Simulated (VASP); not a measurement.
# Ho3N: relaxation of cell and atoms with PBE

Crystal: Ho3N.

```xyz
4
Lattice="2.2058 -3.2637 0.0000 2.2058 3.2637 0.0000 -1.8652 0.0000 5.8234" Properties=species:S:1:pos:R:3 pbc="T T T"
Ho    1.4955    0.0000    4.8345
Ho    1.0510    0.0000    0.9888
Ho   -0.9326    0.0000    2.9117
N     1.2732    0.0000    2.9117
```

The cell was generated, and may not be a known phase.

* Program: VASP 6.6.1
* Task: relaxation of cell and atoms
* Functional: PBE
* Potentials or basis: VASP PAW PBE potentials, release 64 (Ho_3, N), 4f in core
* Cutoff: 600 eV
* k mesh: 6 × 6 × 4
* Occupations: gaussian, width 0.2 eV
* Spin: no spin polarisation
* Dipole correction: no
* Further INCAR settings: ALGO = Normal; EDIFF = 1e-07; IBRION = 2; EDIFFG = -0.08; NSW = 36; ISIF = 3

```json
{
  "Relaxed volume": "22.29 Å³/atom",
  "Relaxed cell": "a = 3.551 Å, b = 3.551 Å, c = 7.496 Å, α = 103.58°, β = 103.58°, γ = 89.78°",
  "Space group after relaxing (to 0.1 Å)": "I4/mmm (No. 139)",
  "Energy gained by relaxing": "954.6 meV/atom",
  "Ionic steps": "15",
  "Pressure after relaxing": "-0.1 GPa",
  "Largest force after relaxing": "0.064 eV/Å",
  "Band gap on the k mesh": "zero (bands 16 and 17 overlap by 1.03 eV)"
}
```

Forces on the atoms (eV/Å):
```
Ho   0.044  0.000 -0.046
Ho  -0.044  0.000  0.046
Ho   0.000  0.000  0.000
N    0.000  0.000  0.000
```

Stress tensor (GPa, compression positive):
```
-0.24  0.00 -0.19
 0.00  0.14  0.00
-0.19  0.00 -0.07
```

Step by step:
| step | energy change (eV) | largest force (eV/Å) | pressure (GPa) | volume (Å³) |
| --- | --- | --- | --- | --- |
| 1 | 0.0000 | 5.1402 | 27.41 | 83.85 |
| 2 | -0.3530 | 1.7300 | -13.65 | 131.22 |
| 3 | -2.4918 | 1.8483 | -4.63 | 102.81 |
| 4 | -2.5121 | 1.7616 | -3.70 | 101.59 |
| 5 | -2.5194 | 1.6581 | -2.65 | 100.33 |
| 6 | -3.1855 | 1.1121 | -3.11 | 97.22 |
| 7 | -3.5720 | 0.5232 | -2.34 | 93.46 |
| 8 | -3.2257 | 0.7332 | 7.79 | 84.03 |
| 9 | -3.6623 | 0.2698 | -1.34 | 91.47 |
| 10 | -3.6794 | 0.1813 | -0.63 | 90.47 |
| 11 | -3.7970 | 0.1180 | 0.89 | 88.28 |
| 12 | -3.7984 | 0.1161 | 1.19 | 87.94 |
| 13 | -3.8106 | 0.1656 | -1.12 | 90.31 |
| 14 | -3.8123 | 0.1394 | -0.55 | 89.67 |
| 15 | -3.8185 | 0.0636 | -0.06 | 89.16 |

Final structure:
```yaml
crystal:
  lattice:
    - [2.51451, -2.50584, -0.06603]
    - [2.51451, 2.50584, -0.06603]
    - [-2.29765, 0.00000, 7.13569]
  atoms:
    - { symbol: Ho, position: [0.66296, 0.66296, 0.82933] }
    - { symbol: Ho, position: [0.33704, 0.33704, 0.17067] }
    - { symbol: Ho, position: [0.00000, 0.00000, 0.50000] }
    - { symbol: N, position: [0.50000, 0.50000, 0.50000] }
```

Levels at points of the mesh, in eV from the Fermi level:
```
           k point  band 14  band 15  band 16  band 17  band 18  band 19
(0.00, 0.00, 0.00)    -1.95    -1.94    -0.72    -0.50     1.42     1.79
(0.50, 0.00, 0.00)    -1.51    -1.06    -0.16     0.76     1.09     1.28
(0.50, 0.50, 0.00)    -1.83    -1.03    -0.82    -0.46     0.50     1.17
(0.00, 0.00, 0.50)    -2.00    -1.99    -1.23     1.04     1.08     2.33
(0.50, 0.00, 0.50)    -1.51    -1.04    -0.15     0.75     1.12     1.24
(0.50, 0.50, 0.50)    -1.83    -1.02    -0.82    -0.48     0.48     1.20
```

Wall time 12 min on 1 thread of Intel(R) Xeon(R) Platinum 8488C (Sapphire Rapids), on a shared host, peak memory 0.28 GiB.

Caveat: a cell axis changed by over 15 % at a fixed basis, so the end point is rough; spin-orbit coupling is left out, which moves the levels of the heavy elements; the 4f electrons are frozen in the core, so they carry no moment and show no levels; the run has no spin polarisation; the relaxation stopped at a loose force limit of 0.08 eV/Å, so its end isn't a converged minimum. With open d or f shells a metallic result of PBE can be an artefact of self-interaction; +U or a hybrid may open a gap.
